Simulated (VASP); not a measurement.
# Hf2ZrC3 (P-3m1) in VASP: further runs

Runs on Hf2ZrC3. Level: PBE. Tasks: relaxation of cell and atoms, single point.

Everything below comes from runs of VASP 6.6.1. Logs are shortened: lines on timing, memory, paths and dates and some standing lists are left out, and cuts for length are marked.

**1. The cell of the first run**

The structure is trigonal, space group P-3m1 (No. 164). Conventional cell: a = 3.306 Å, b = 3.306 Å, c = 16.132 Å, α = 90.00°, β = 90.00°, γ = 120.00°. Zr (site symmetry 3m) has 6 C at 2.34 to 2.35 Å within 3.1 Å. Hf (site symmetry 3m) has 6 C at 2.33 Å within 3.1 Å. Within 3.1 Å of Hf (site symmetry 3m) lie 6 C at 2.33 Å. Within 3.1 Å of C (site symmetry 3m) lie 6 Hf at 2.33 Å. C (site symmetry 3m) has 3 Hf at 2.33 Å and 3 Zr at 2.35 Å within 3.1 Å. C (site symmetry -3m) has 6 Hf at 2.33 Å within 3.1 Å. C (site symmetry -3m) has 6 Zr at 2.34 Å within 3.1 Å.

**2. Relaxation of cell and atoms, PBE**

Contents of INCAR:

```
SYSTEM = Hf2ZrC3
PREC = Accurate
ENCUT = 600
EDIFF = 1E-6
ISMEAR = 0
SIGMA = 0.1
LREAL = .FALSE.
LASPH = .TRUE.
NELM = 80
ALGO = Normal
ISIF = 3
LWAVE = .FALSE.
LCHARG = .FALSE.
GGA = PE
IBRION = 2
NSW = 100
EDIFFG = -0.01
```

Contents of KPOINTS:

```
Automatic mesh
0
G
  12 12 2
  0 0 0
```

Contents of POSCAR:

```
Hf2ZrC3
1.0
    3.3063617716      0.0000000000      0.0000000000
   -1.6531808858      2.8633932883      0.0000000000
    0.0000000000      0.0000000000     16.1321765881
Zr Hf C
2 4 6
Direct
    0.6666666667      0.3333333333      0.0843319642
    0.3333333333      0.6666666667      0.9156680358
    0.0000000000      0.0000000000      0.2513062459
    0.6666666667      0.3333333333      0.5829344299
    0.3333333333      0.6666666667      0.4170655701
    0.0000000000      0.0000000000      0.7486937541
    0.6666666667      0.3333333333      0.3342542490
    0.3333333333      0.6666666667      0.1689321840
    0.0000000000      0.0000000000      0.5000000000
    0.0000000000      0.0000000000      0.0000000000
    0.6666666667      0.3333333333      0.8310678160
    0.3333333333      0.6666666667      0.6657457510
```

Potentials or basis: VASP PAW PBE potentials, release 64 (Zr_sv, Hf_pv, C).

Run with:

```console
$ cat potpaw_PBE.64/Zr_sv/POTCAR potpaw_PBE.64/Hf_pv/POTCAR potpaw_PBE.64/C/POTCAR > POTCAR
$ mpirun -np 1 vasp_std > vasp.out
```

OUTCAR:

```text
SYSTEM = Hf2ZrC3
   PREC = Accurate
   ENCUT = 600
   EDIFF = 1E-6
   ISMEAR = 0
   LREAL = .FALSE.
   LASPH = .TRUE.
   NELM = 80
   ISIF = 3
   GGA = PE
   IBRION = 2
   NSW = 100
   EDIFFG = -0.01

 ion  position               nearest neighbor table
   1  0.667  0.333  0.084-  10 2.34  10 2.34  10 2.34   8 2.35   8 2.35   8 2.35   3 3.30   3 3.30
                             3 3.30   2 3.32   2 3.32   2 3.32
   2  0.333  0.667  0.916-  10 2.34  10 2.34  10 2.34  11 2.35  11 2.35  11 2.35   6 3.30   6 3.30
                             6 3.30   1 3.32   1 3.32   1 3.32
   3  0.000  0.000  0.251-   8 2.33   8 2.33   8 2.33   7 2.33   7 2.33   7 2.33   5 3.29   5 3.29
                             5 3.29   1 3.30   1 3.30   1 3.30
   4  0.667  0.333  0.583-  12 2.33  12 2.33  12 2.33   9 2.33   9 2.33   9 2.33   6 3.29   6 3.29
                             6 3.29   5 3.29   5 3.29   5 3.29
   5  0.333  0.667  0.417-   7 2.33   7 2.33   7 2.33   9 2.33   9 2.33   9 2.33   3 3.29   3 3.29
                             3 3.29   4 3.29   4 3.29   4 3.29
   6  0.000  0.000  0.749-  11 2.33  11 2.33  11 2.33  12 2.33  12 2.33  12 2.33   4 3.29   4 3.29
                             4 3.29   2 3.30   2 3.30   2 3.30
   7  0.667  0.333  0.334-   5 2.33   5 2.33   5 2.33   3 2.33   3 2.33   3 2.33
   8  0.333  0.667  0.169-   3 2.33   3 2.33   3 2.33   1 2.35   1 2.35   1 2.35
   9  0.000  0.000  0.500-   4 2.33   5 2.33   5 2.33   4 2.33   4 2.33   5 2.33
  10  0.000  0.000  0.000-   1 2.34   2 2.34   2 2.34   1 2.34   1 2.34   2 2.34
  11  0.667  0.333  0.831-   6 2.33   6 2.33   6 2.33   2 2.35   2 2.35   2 2.35
  12  0.333  0.667  0.666-   4 2.33   4 2.33   4 2.33   6 2.33   6 2.33   6 2.33

  LATTYP: Found a hexagonal cell.
 ALAT       =     3.3063617716
 C/A-ratio  =     4.8791323220

  Lattice vectors:

 A1 = (   3.3063617716,   0.0000000000,   0.0000000000)
 A2 = (  -1.6531808858,   2.8633932883,   0.0000000000)
 A3 = (   0.0000000000,   0.0000000000,  16.1321765881)

Analysis of symmetry for initial positions (statically):
=====================================================================
 Subroutine PRICEL returns:
 Original cell was already a primitive cell.

 Routine SETGRP: Setting up the symmetry group for a
 hexagonal supercell.

 Subroutine GETGRP returns: Found 12 space group operations
 (whereof 12 operations were pure point group operations)
 out of a pool of 24 trial point group operations.

The static configuration has the point symmetry D_3d.

Analysis of symmetry for dynamics (positions and initial velocities):
=====================================================================
 Subroutine PRICEL returns:
 Original cell was already a primitive cell.

 Routine SETGRP: Setting up the symmetry group for a
 hexagonal supercell.

 Subroutine GETGRP returns: Found 12 space group operations
 (whereof 12 operations were pure point group operations)
 out of a pool of 24 trial point group operations.
[... 132 lines left out ...]
   NELECT =      88.0000    total number of electrons
   NUPDOWN=      -1.0000    fix difference up-down
   EMIN   =  10.00;   EMAX   =-10.00  energy-range for DOS
   EFERMI =   0.00;   METHOD = LEGACY
   ISMEAR =     0;   SIGMA  =   0.10  broadening in eV -4-tet -1-fermi 0-gaus
   EFERMI_NEDOS =   21; number of points for ismear=-14 and -15
   IALGO  =     38    algorithm
   IMIX   =      4    mixing-type and parameters
     AMIX     =   0.40;   BMIX     =  1.00
     AMIX_MAG =   1.60;   BMIX_MAG =  1.00
  volume/ion in A,a.u.               =      12.73        85.89
  Fermi-wavevector in a.u.,A,eV,Ry     =   1.362263  2.574304 25.249152  1.855760
  Thomas-Fermi vector in A             =   2.488768
   LORBIT       =      0    0 simple, 1 ext, 2 COOP (PROOUT), +10 PAW based schemes
   GGA     = PE    functional components
   LHFCALC =     F    Hartree Fock is set to
   AEXX    =    0.0000 exact exchange contribution
   IVDW    =     0    specifies the selected vdW correction
   LEPSILON=     F    determine dielectric tensor
   LRPA    =     F    only Hartree local field effects (RPA)
 conjugate gradient relaxation of ions
 non-spin polarized calculation
 Gauss-broadening in eV      SIGMA  =   0.10
  energy-cutoff  :      600.00
  volume of cell :      152.73
 maximum number of plane-waves:      5177
 NGX is ok and might be reduce to    28
   NGX = 13   NGY = 13   NGZ = 65

--------------------------------------- Ionic step        1  -------------------------------------------

 number of electron      88.0000000 magnetization

 Free energy of the ion-electron system (eV)
  ---------------------------------------------------
  ext. energy  EPLUGINS =         0.00000000
  ---------------------------------------------------
  free energy    TOTEN  =      -123.09555558 eV

  energy without entropy =     -123.08806087  energy(sigma->0) =     -123.09180823

------------------------ aborting loop because EDIFF is reached ----------------------------------------

  FORCE on cell =-STRESS in cart. coord.  units (eV):
  Direction    XX          YY          ZZ          XY          YZ          ZX
  --------------------------------------------------------------------------------------
  -------------------------------------------------------------------------------------
  Total       -0.7715368     -0.7715368      0.6991673      0.0000000      0.0000000     -0.0000000
  in kB       -8.0936219     -8.0936219      7.3344463      0.0000000      0.0000000     -0.0000000
  external PRESSURE =      -2.9509325 kB  Pullay stress =       0.0000000 kB
[... 355 lines left out ...]
--------------------------------------- Ionic step        9  -------------------------------------------

 number of electron      88.0000000 magnetization

 Free energy of the ion-electron system (eV)
  ---------------------------------------------------
  ext. energy  EPLUGINS =         0.00000000
  ---------------------------------------------------
  free energy    TOTEN  =      -123.09872233 eV

  energy without entropy =     -123.09166938  energy(sigma->0) =     -123.09519585

 E-fermi :   7.2038     XC(G=0): -12.2316

 val. band max:        7.1952788418   @ k =   0.4167   0.0000   0.0000
 cond. band min:       7.2582156031   @ k =   0.0833   0.0000   0.5000
 fundamental gap:      0.0629367613
 Fermi energy:         7.2038099988

 k-point     1 :       0.0000    0.0000    0.0000
  band No.  band energies     occupation
      1     -40.8985      2.00000
      2     -40.8489      2.00000
      3     -22.9933      2.00000
      4     -22.8215      2.00000
      5     -22.6143      2.00000
      6     -22.4529      2.00000
[... 1309 lines left out ...]
     51      10.9278      0.00000
     52      11.1689      0.00000

 [... further k-points ...]
[... 5 lines left out ...]
  --------------------------------------------------------------------------------------
  -------------------------------------------------------------------------------------
  Total        0.0039920      0.0039920      0.0095385      0.0000000      0.0000000      0.0000000
  in kB        0.0419293      0.0419293      0.1001851      0.0000000      0.0000000      0.0000000
  external PRESSURE =       0.0613479 kB  Pullay stress =       0.0000000 kB
[... 27 lines left out ...]
  FREE ENERGIE OF THE ION-ELECTRON SYSTEM (eV)
  ---------------------------------------------------
  free  energy   TOTEN  =      -123.0987223299 eV

  energy  without entropy=     -123.0916693756  energy(sigma->0) =     -123.09519585

 reached required accuracy - stopping structural energy minimisation
```

OSZICAR:

```text
N       E                     dE             d eps       ncg     rms          rms(c)
DAV:   1     0.625248992239E+03    0.62525E+03   -0.52038E+04  3952   0.188E+03
[... 77 lines left out ...]
DAV:   5    -0.123098713255E+03    0.32545E-05   -0.32567E-05  3924   0.274E-02    0.510E-03
DAV:   6    -0.123098713175E+03    0.79986E-07   -0.35988E-06  3636   0.859E-03
   8 F= -.12309871E+03 E0= -.12309519E+03  d E =-.207583E-04
       N       E                     dE             d eps       ncg     rms          rms(c)
DAV:   1    -0.123098710028E+03    0.32268E-05   -0.42412E-03  3960   0.321E-01    0.419E-02
DAV:   2    -0.123098722830E+03   -0.12802E-04   -0.14333E-04  4672   0.554E-02    0.205E-02
DAV:   3    -0.123098722330E+03    0.50027E-06   -0.64557E-06  4076   0.129E-02
   9 F= -.12309872E+03 E0= -.12309520E+03  d E =-.299130E-04
```

CONTCAR:

```text
Hf2ZrC3
   1.00000000000000
     3.2998545651948046   -0.0000000000000000    0.0000000000000000
    -1.6499272825974023    2.8577578822454757    0.0000000000000000
     0.0000000000000000   -0.0000000000000000   16.1757836961085104
  Zr              Hf              C
     2     4     6
Direct
     0.6666666667000030    0.3333333332999970    0.0844689804425062
     0.3333333332999970    0.6666666667000030    0.9155310195574937
     0.0000000000000000    0.0000000000000000    0.2516736816307534
     0.6666666667000030    0.3333333332999970    0.5827999063569130
     0.3333333332999970    0.6666666667000030    0.4172000936430869
     0.0000000000000000    0.0000000000000000    0.7483263183692466
     0.6666666667000030    0.3333333332999970    0.3345139096398125
     0.3333333332999970    0.6666666667000030    0.1693990156164116
     0.0000000000000000    0.0000000000000000    0.5000000000000000
     0.0000000000000000    0.0000000000000000    0.0000000000000000
     0.6666666667000030    0.3333333332999970    0.8306009843835884
     0.3333333332999970    0.6666666667000030    0.6654860903601874

  0.00000000E+00  0.00000000E+00  0.00000000E+00
  0.00000000E+00  0.00000000E+00  0.00000000E+00
  0.00000000E+00  0.00000000E+00  0.00000000E+00
  0.00000000E+00  0.00000000E+00  0.00000000E+00
  0.00000000E+00  0.00000000E+00  0.00000000E+00
  0.00000000E+00  0.00000000E+00  0.00000000E+00
  0.00000000E+00  0.00000000E+00  0.00000000E+00
  0.00000000E+00  0.00000000E+00  0.00000000E+00
  0.00000000E+00  0.00000000E+00  0.00000000E+00
  0.00000000E+00  0.00000000E+00  0.00000000E+00
  0.00000000E+00  0.00000000E+00  0.00000000E+00
  0.00000000E+00  0.00000000E+00  0.00000000E+00
```

Run time: 23 min. Hardware: 1 thread of Intel Xeon 6975P-C (Granite Rapids), shared host; peak memory 0.56 GiB.

What came out:

```
Free energy                           : -123.0987 eV
Relaxed volume                        : 12.71 Å³/atom
Relaxed cell                          : a = 3.300 Å, b = 3.300 Å, c = 16.176 Å, α = 90.00°, β = 90.00°, γ = 120.00°
Space group after relaxing (to 0.1 Å) : P-3m1 (No. 164)
Energy gained by relaxing             : 0.3 meV/atom
Ionic steps                           : 9
Pressure after relaxing               : 0.0 GPa
Largest force after relaxing          : 0.005 eV/Å
Band gap on the k mesh                : zero (bands 44 and 45 overlap by 1.38 eV)
```

Forces on the atoms (eV/Å):
```
Zr   0.000  0.000  0.002
Zr   0.000  0.000 -0.002
Hf   0.000  0.000 -0.001
Hf   0.000  0.000 -0.005
Hf   0.000  0.000  0.005
Hf   0.000  0.000  0.001
C    0.000  0.000  0.004
C    0.000  0.000 -0.005
C    0.000  0.000  0.000
C    0.000  0.000  0.000
C    0.000  0.000  0.005
C    0.000  0.000 -0.004
```

The path:
| step | energy change (eV) | largest force (eV/Å) | pressure (GPa) | volume (Å³) |
| --- | --- | --- | --- | --- |
| 1 | 0.0000 | 0.0569 | -0.30 | 152.73 |
| 2 | -0.0021 | 0.0346 | 0.51 | 152.21 |
| 3 | -0.0026 | 0.0323 | 0.28 | 152.36 |
| 4 | -0.0027 | 0.0184 | -0.30 | 152.74 |
| 5 | -0.0029 | 0.0245 | -0.04 | 152.57 |
| 6 | -0.0030 | 0.0175 | -0.03 | 152.56 |
| 7 | -0.0031 | 0.0187 | 0.00 | 152.54 |
| 8 | -0.0032 | 0.0134 | 0.01 | 152.54 |
| 9 | -0.0032 | 0.0053 | 0.01 | 152.54 |

Final structure:
```
Zr Hf C
1.0
     3.29985    0.00000    0.00000
    -1.64993    2.85776    0.00000
     0.00000    0.00000   16.17578
Zr Hf C
2 4 6
Direct
  0.66667 0.33333 0.08447
  0.33333 0.66667 0.91553
  0.00000 0.00000 0.25167
  0.66667 0.33333 0.58280
  0.33333 0.66667 0.41720
  0.00000 0.00000 0.74833
  0.66667 0.33333 0.33451
  0.33333 0.66667 0.16940
  0.00000 0.00000 0.50000
  0.00000 0.00000 0.00000
  0.66667 0.33333 0.83060
  0.33333 0.66667 0.66549
```

Caveat: spin-orbit coupling is left out, which moves the levels of the heavy elements.

**3. Single point, PBE (13.50 Å³/atom)**

Contents of INCAR:

```
PREC = Accurate ; ENCUT = 520
EDIFF = 1E-6 ; ISMEAR = 0
SIGMA = 0.1 ; LREAL = False
LASPH = True ; NELM = 80
ALGO = Normal ; ISIF = 2
LWAVE = False ; LCHARG = False
GGA = PE ; NBANDS = 31
```

Contents of KPOINTS:

```
regular mesh
0
Gamma
  12 12 4
```

Contents of POSCAR:

```
Hf2ZrC3
1.0
    3.3669412201      0.0000000000      0.0000000000
   -1.6834706101      2.9158566297      0.0000000000
    0.0000000000      0.0000000000      8.2505689479
Zr Hf C
1 2 3
Direct
    0.0000000000      0.0000000000      0.0000000000
    0.6666666667      0.3333333333      0.6656596929
    0.3333333333      0.6666666667      0.3343403071
    0.3333333333      0.6666666667      0.8305862268
    0.6666666667      0.3333333333      0.1694137732
    0.0000000000      0.0000000000      0.5000000000
```

Potentials or basis: VASP PAW PBE potentials, release 64 (Zr_sv, Hf_pv, C).

Run with:

```console
$ cat potpaw_PBE.64/Zr_sv/POTCAR potpaw_PBE.64/Hf_pv/POTCAR potpaw_PBE.64/C/POTCAR > POTCAR
$ mpirun -np 1 vasp_std > vasp.out
```

Run time: 5 min. Hardware: 1 thread of Intel Xeon 8259CL, shared host; peak memory 0.33 GiB.

The run converged. Its results:

* Free energy: -61.3550 eV
* Pressure: -12.4 GPa
* Largest force: 0.049 eV/Å
* Band gap on the k mesh: zero (bands 22 and 23 overlap by 1.35 eV)

Forces on the atoms (eV/Å):
```
Zr   0.000  0.000  0.000
Hf   0.000  0.000 -0.010
Hf   0.000  0.000  0.010
C    0.000  0.000 -0.049
C    0.000  0.000  0.049
C    0.000  0.000  0.000
```

Levels at points of the mesh, in eV from the Fermi level:
```tsv
k point	band 18	band 19	band 20	band 21	band 22	band 23	band 24	band 25	band 26	band 27
(0.00, 0.00, 0.00)	-2.23	-2.23	0.95	0.95	0.95	1.24	1.25	1.25	2.98	2.98
(0.50, 0.00, 0.00)	-2.40	-2.28	-2.26	-1.58	-0.10	-0.10	2.66	2.94	4.54	4.67
(0.00, 0.00, 0.50)	-1.42	-0.78	-0.78	-0.78	-0.78	1.89	1.89	2.16	2.16	2.23
(0.50, 0.00, 0.50)	-2.77	-2.27	-2.15	-1.07	-0.97	0.64	0.73	4.51	4.65	5.13
```

Caveat: the cell stands under tension; spin-orbit coupling is left out, which moves the levels of the heavy elements.

[end of part 1 of 2]

The gap in the log of VASP goes by the Fermi energy; the results here count the filled bands.